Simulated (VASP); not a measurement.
# SiGe in VASP: a series of runs, part 2 of 2

VASP 6.6.1.

## 3. Single point, PBE+D3(BJ) (layers slid over each other)

Input file INCAR:

```
SYSTEM = SiGe
PREC = Accurate ; ENCUT = 410
EDIFF = 1E-6 ; ISMEAR = 0
SIGMA = 0.1 ; LREAL = .False.
LASPH = .True. ; NELM = 120
ALGO = Normal ; ISIF = 2
LWAVE = .False. ; LCHARG = .False.
LDIPOL = .True. ; IDIPOL = 3
DIPOL = 0.5 0.5 0.380 ; GGA = PE
IVDW = 12 ; NBANDS = 26
GGA_COMPAT = .False. ; NELMDL = -8
```

Input file KPOINTS:

```
Automatic mesh
0
Gamma
  9 9 1
  0 0 0
```

Input file POSCAR:

```
SiGe
1.0
    3.9206516688      0.0000000000      0.0000000000
   -1.9603258344      3.3953839446      0.0000000000
    0.0000000000      0.0000000000     18.6760188852
Si Ge
2 2
Direct
    0.3333333333      0.6666666667      0.2724354411
    0.3333333333      1.6666666667      0.5180985811
    0.6666666667      0.3333333333      0.2409507094
    0.6666666667      1.3333333333      0.4866138495
```

Potentials or basis: VASP PAW PBE potentials, release 64 (Si, Ge_d).

Run with:

```
$ cat potpaw_PBE.64/Si/POTCAR potpaw_PBE.64/Ge_d/POTCAR > POTCAR
$ mpirun -np 1 vasp_std > vasp.out
```

OUTCAR:

```text
SYSTEM = SiGe
   PREC = Accurate
   ENCUT = 410
   EDIFF = 1E-6
   ISMEAR = 0
   LREAL = .False.
   LASPH = .True.
   NELM = 120
   ISIF = 2
   GGA = PE
   IVDW = 12
   NELMDL = -8
 IVDW          = 12

 ion  position               nearest neighbor table
   1  0.333  0.667  0.272-   3 2.34   3 2.34   3 2.34
   2  0.333  0.667  0.518-   4 2.34   4 2.34   4 2.34
   3  0.667  0.333  0.241-   1 2.34   1 2.34   1 2.34
   4  0.667  0.333  0.487-   2 2.34   2 2.34   2 2.34

  LATTYP: Found a hexagonal cell.
 ALAT       =     3.9206516688
 C/A-ratio  =     4.7634986382

  Lattice vectors:

 A1 = (   3.9206516688,   0.0000000000,   0.0000000000)
 A2 = (  -1.9603258344,   3.3953839446,   0.0000000000)
 A3 = (   0.0000000000,   0.0000000000,  18.6760188852)

Analysis of symmetry for initial positions (statically):
=====================================================================
 Subroutine PRICEL returns:
 Original cell was already a primitive cell.

 Routine SETGRP: Setting up the symmetry group for a
 hexagonal supercell.

 Subroutine GETGRP returns: Found  6 space group operations
 (whereof  6 operations were pure point group operations)
 out of a pool of 24 trial point group operations.

The static configuration has the point symmetry C_3v.

Analysis of symmetry for dynamics (positions and initial velocities):
=====================================================================
 Subroutine PRICEL returns:
 Original cell was already a primitive cell.

 Routine SETGRP: Setting up the symmetry group for a
 hexagonal supercell.

 Subroutine GETGRP returns: Found  6 space group operations
 (whereof  6 operations were pure point group operations)
 out of a pool of 24 trial point group operations.

The dynamic configuration has the point symmetry C_3v.

 Subroutine INISYM returns: Found  6 space group operations
 (whereof  6 operations are pure point group operations),
 and found     1 'primitive' translations

----------------------------------------------------------------------------------------

                                     Primitive cell

  volume of cell :     248.6174

  direct lattice vectors                    reciprocal lattice vectors
     3.920651669  0.000000000  0.000000000     0.255059639  0.147258751  0.000000000
    -1.960325834  3.395383945  0.000000000     0.000000000  0.294517503  0.000000000
     0.000000000  0.000000000 18.676018885     0.000000000  0.000000000  0.053544602

  length of vectors
     3.920651669  3.920651669 18.676018885     0.294517503  0.294517503  0.053544602

  position of ions in fractional coordinates (direct lattice)
     0.333333333  0.666666667  0.272435441
     0.333333333  0.666666667  0.518098581
     0.666666667  0.333333333  0.240950709
     0.666666667  0.333333333  0.486613850

  ion indices of the primitive-cell ions
   primitive index   ion index
                 1           1
                 2           2
                 3           3
                 4           4

[... 34 lines left out ...]
  0.222222  0.111111  0.000000     12.000000
  0.333333  0.111111  0.000000     12.000000
  0.444444  0.111111  0.000000      6.000000
  0.222222  0.222222  0.000000      6.000000
  0.333333  0.222222  0.000000     12.000000
  0.333333  0.333333  0.000000      2.000000
   k-points           NKPTS =     12   k-points in BZ     NKDIM =     12   number of bands    NBANDS=     26
   number of dos      NEDOS =    301   number of ions     NIONS =      4
   total plane-waves  NPLWV =  98784
   dimension x,y,z NGX =    28 NGY =   28 NGZ =  126
   dimension x,y,z NGXF=    56 NGYF=   56 NGZF=  252
   ions per type =               2   2
   NGX,Y,Z   is equivalent  to a cutoff of  11.87, 11.87, 11.22 a.u.
   NGXF,Y,Z  is equivalent  to a cutoff of  23.75, 23.75, 22.43 a.u.
 SYSTEM =  SiGe
   PREC   = accura    normal or accurate (medium, high low for compatibility)
   ISTART =      0    job   : 0-new  1-cont  2-samecut
   ICHARG =      2    charge: 1-file 2-atom 10-const
   ISPIN  =      1    spin polarized calculation?
   LNONCOLLINEAR =      F non collinear calculations
   LSORBIT =      F    spin-orbit coupling
   LASPH  =      T    aspherical Exc in radial PAW
   ENCUT  =  410.0 eV  30.13 Ry    5.49 a.u.   6.47  6.47 30.83*2*pi/ulx,y,z
   NELM   =    120;   NELMIN=  2; NELMDL= -8     # of ELM steps
   EDIFF  = 0.1E-05   stopping-criterion for ELM
   LREAL  =      F    real-space projection
   EDIFFG = 0.1E-04   stopping-criterion for IOM
   NSW    =      0    number of steps for IOM
   IBRION =     -1    ionic relax: 0-MD 1-quasi-New 2-CG
   NFREE  =      0    steps in history (QN), initial steepest desc. (CG)
   ISIF   =      2    stress and relaxation
   ISYM   =      2    0-nonsym 1-usesym 2-fastsym
   POTIM  = 0.5000    time-step for ionic-motion
   TEBEG  =    0.0;   TEEND  =   0.0 temperature during run
   PSTRESS=    0.0 pullay stress
   NELECT =      36.0000    total number of electrons
   NUPDOWN=      -1.0000    fix difference up-down
   EMIN   =  10.00;   EMAX   =-10.00  energy-range for DOS
   EFERMI =   0.00;   METHOD = LEGACY
   ISMEAR =     0;   SIGMA  =   0.10  broadening in eV -4-tet -1-fermi 0-gaus
   EFERMI_NEDOS =   21; number of points for ismear=-14 and -15
   IALGO  =     38    algorithm
   IMIX   =      4    mixing-type and parameters
     AMIX     =   0.40;   BMIX     =  1.00
     AMIX_MAG =   1.60;   BMIX_MAG =  1.00
  volume/ion in A,a.u.               =      62.15       419.44
  Fermi-wavevector in a.u.,A,eV,Ry     =   0.859670  1.624541 10.055151  0.739033
  Thomas-Fermi vector in A             =   1.977060
   LORBIT       =      0    0 simple, 1 ext, 2 COOP (PROOUT), +10 PAW based schemes
   GGA     = PE    functional components
   LHFCALC =     F    Hartree Fock is set to
   AEXX    =    0.0000 exact exchange contribution
   IVDW    =    12    specifies the selected vdW correction
   LEPSILON=     F    determine dielectric tensor
   LRPA    =     F    only Hartree local field effects (RPA)
 non-spin polarized calculation
 Gauss-broadening in eV      SIGMA  =   0.10
  energy-cutoff  :      410.00
  volume of cell :      248.62
 maximum number of plane-waves:      4741
 NGX is ok and might be reduce to    28
   NGX = 13   NGY = 13   NGZ = 61

 dipolmoment           0.000000      0.000000     -0.000007 electrons x Angstroem

 number of electron      35.9999984 magnetization

 dipolmoment           0.000000      0.000000      0.010563 electrons x Angstroem

 Free energy of the ion-electron system (eV)
  ---------------------------------------------------
  ext. energy  EPLUGINS =         0.00000000
  ---------------------------------------------------
  free energy    TOTEN  =       -17.54493756 eV

  energy without entropy =      -17.54493710  energy(sigma->0) =      -17.54493733

 E-fermi :  -1.1766     XC(G=0):  -4.3499

 val. band max:       -1.4778109937   @ k =   0.3333   0.3333   0.0000
 cond. band min:      -0.8616956019   @ k =   0.3333   0.3333   0.0000
 fundamental gap:      0.6161153918
 Fermi energy:        -1.1765778632

 k-point     1 :       0.0000    0.0000    0.0000
  band No.  band energies     occupation
      1     -25.5695      2.00000
      2     -25.5542      2.00000
      3     -25.5385      2.00000
      4     -25.5385      2.00000
      5     -25.5209      2.00000
      6     -25.5209      2.00000
[... 337 lines left out ...]
     25       5.1675      0.00000
     26       5.3384      0.00000

------------------------ aborting loop because EDIFF is reached ----------------------------------------

 vacuum level on the upper side and lower side of the slab       (xc-potential included)        -0.133        -0.255

 Edisp (eV)   -0.87381

 E8    (eV) :    -0.3854

  FORCE on cell =-STRESS in cart. coord.  units (eV):
  Direction    XX          YY          ZZ          XY          YZ          ZX
  --------------------------------------------------------------------------------------
  -------------------------------------------------------------------------------------
  Total      -0.32967    -0.32967    -0.57945    -0.00000     0.00000     0.00000
  in kB      -2.12451    -2.12451    -3.73418    -0.00000     0.00000     0.00000
  external pressure =       -2.66 kB  Pullay stress =        0.00 kB

 VOLUME and BASIS-vectors are now :
 -----------------------------------------------------------------------------
  energy-cutoff  :      410.00
  volume of cell :      248.62
      direct lattice vectors                 reciprocal lattice vectors
     3.920651669  0.000000000  0.000000000     0.255059639  0.147258751  0.000000000
    -1.960325834  3.395383945  0.000000000     0.000000000  0.294517503  0.000000000
     0.000000000  0.000000000 18.676018885     0.000000000  0.000000000  0.053544602

 POSITION                                       TOTAL-FORCE (eV/Angst)
 -----------------------------------------------------------------------------------
     -0.00000      2.26359      5.08801         0.000000     -0.000000      0.087946
     -0.00000      2.26359      9.67602         0.000000     -0.000000     -0.022069
      1.96033      1.13179      4.50000        -0.000000      0.000000      0.017881
      1.96033      1.13179      9.08801         0.000000     -0.000000     -0.083759
 -----------------------------------------------------------------------------------
    total drift:                               -0.000004      0.000002      0.003914

  FREE ENERGIE OF THE ION-ELECTRON SYSTEM (eV)
  ---------------------------------------------------
  free  energy   TOTEN  =       -18.4187479642 eV

  energy  without entropy=      -18.4187475037  energy(sigma->0) =      -18.41874773

 vacuum level on the upper side and lower side of the slab         3.342         3.233
```

OSZICAR:

```text
N       E                     dE             d eps       ncg     rms          rms(c)
DAV:   1     0.225198565669E+03    0.22520E+03   -0.15926E+04   726   0.154E+03
DAV:   2     0.127840086371E+02   -0.21241E+03   -0.20543E+03   700   0.352E+02
DAV:   3    -0.167880777675E+02   -0.29572E+02   -0.29434E+02   900   0.127E+02
[... 15 lines left out ...]
DAV:  19    -0.175448235728E+02   -0.12516E-03   -0.41800E-06   562   0.102E-02    0.419E-03
DAV:  20    -0.175448957207E+02   -0.72148E-04   -0.37457E-06   568   0.841E-03    0.259E-03
DAV:  21    -0.175449312078E+02   -0.35487E-04   -0.33443E-06   538   0.701E-03    0.865E-04
DAV:  22    -0.175449366781E+02   -0.54703E-05   -0.18801E-07   506   0.229E-03    0.466E-04
DAV:  23    -0.175449375593E+02   -0.88121E-06   -0.39523E-08   596   0.127E-03
   1 F= -.18418748E+02 E0= -.18418748E+02  d E =-.460483E-06
```

stdout:

```text
POSCAR found type information on POSCAR SiGe
 POSCAR found :  2 types and       4 ions
 scaLAPACK will be used
 LDA part: xc-table for (Slater+PW92), standard interpolation
 POSCAR, INCAR and KPOINTS ok, starting setup
 FFT: planning ... GRIDC
 FFT: planning ... GRID_SOFT
 FFT: planning ... GRID
 WAVECAR not read
 entering main loop
```

It took 2.8 min on 1 thread of Intel Xeon 8259CL, shared host; peak memory 0.32 GiB.

Results:

```
Free energy                : -18.4187 eV
Largest force              : 0.088 eV/Å
Band gap on the k mesh     : 0.62 eV
Dispersion energy per atom : -0.218 eV
```

Forces in eV/Å, atoms in the order of the input:
```
Si   0.000  0.000  0.088
Si   0.000  0.000 -0.022
Ge   0.000  0.000  0.018
Ge   0.000  0.000 -0.084
```

Levels at points of the mesh, in eV from the valence-band top:
| k point | band 16 | band 17 | band 18 | band 19 | band 20 | band 21 |
| --- | --- | --- | --- | --- | --- | --- |
| (0.00, 0.00, 0.00) | -0.51 | -0.45 | -0.45 | 1.54 | 1.61 | 2.46 |

Caveat: the cell differs from its parent crystal (layers slid over each other); semilocal functionals underestimate gaps, and a narrow one can read as zero.

## 4. Single point, PBE+D3(BJ) (layers slid over each other)

Input file INCAR:

```
SYSTEM = SiGe
ALGO     = Normal         ! electronic algorithm
DIPOL    = 0.5 0.5 0.380
EDIFF    = 1E-6           ! SCF threshold, eV
ENCUT    = 410            ! plane-wave cutoff, eV
GGA      = PE             ! functional
GGA_COMPAT= .False.      
IDIPOL   = 3            
ISIF     = 2              ! what is computed and relaxed
ISMEAR   = 0              ! smearing method
IVDW     = 12             ! dispersion correction
LASPH    = .True.         ! aspherical terms in the spheres
LCHARG   = .False.        ! write CHGCAR
LDIPOL   = .True.       
LREAL    = .False.        ! projectors in reciprocal space
LWAVE    = .False.        ! write WAVECAR
NBANDS   = 26             ! bands
NELM     = 120            ! most SCF steps
NELMDL   = -8           
PREC     = Accurate       ! precision mode
SIGMA    = 0.1            ! smearing width, eV
```

Input file KPOINTS:

```
k-points
0
Gamma
  9 9 1
  0 0 0
```

Input file POSCAR:

```
SiGe
1.0
    3.9206516688      0.0000000000      0.0000000000
   -1.9603258344      3.3953839446      0.0000000000
    0.0000000000      0.0000000000     18.6760188852
Si Ge
2 2
Direct
    0.3333333333      0.6666666667      0.2724354411
    0.6666666667      1.3333333333      0.5180985811
    0.6666666667      0.3333333333      0.2409507094
    1.0000000000      1.0000000000      0.4866138495
```

Run with:

```
$ cat potpaw_PBE.64/Si/POTCAR potpaw_PBE.64/Ge_d/POTCAR > POTCAR
$ mpirun -np 1 vasp_std > vasp.out
```

Run time: 2.9 min. Hardware: 1 thread of Intel Xeon 8259CL, shared host; peak memory 0.32 GiB.

The run converged. Its results:

```
Free energy                : -18.4301 eV
Largest force              : 0.110 eV/Å
Band gap on the k mesh     : 0.01 eV
Dispersion energy per atom : -0.219 eV
```

Forces on the atoms (eV/Å):
```
Si   0.000  0.000  0.110
Si   0.000  0.000 -0.051
Ge   0.000  0.000  0.048
Ge   0.000  0.000 -0.107
```

Levels at points of the mesh, in eV from the valence-band top:
```tsv
k point	band 15	band 16	band 17	band 18	band 19	band 20	band 21	band 22
(0.00, 0.00, 0.00)	-0.76	-0.76	-0.75	-0.75	1.29	1.34	2.15	3.38
```

Caveat: the cell differs from its parent crystal (layers slid over each other); semilocal functionals underestimate gaps, and a narrow one can read as zero.

## 5. Overview

| cell | gap on the mesh (eV) | largest force (eV/Å) |
| --- | --- | --- |
| as given, atomic positions A | 0.02 | 0.23 |
| as given, atomic positions B | 0.62 | 0.09 |
| as given, atomic positions C | 0.01 | 0.11 |

Alike in all rows: task single point; level PBE+D3(BJ); potentials or basis VASP PAW PBE potentials, release 64 (Si, Ge_d); no spin polarisation; k mesh 9 × 9 × 1; cutoff (eV) 410; smearing gaussian 0.1 eV.

Caveats: semilocal functionals underestimate gaps, and a narrow one can read as zero.

Absolute energies hang on the potentials; compare differences alone.
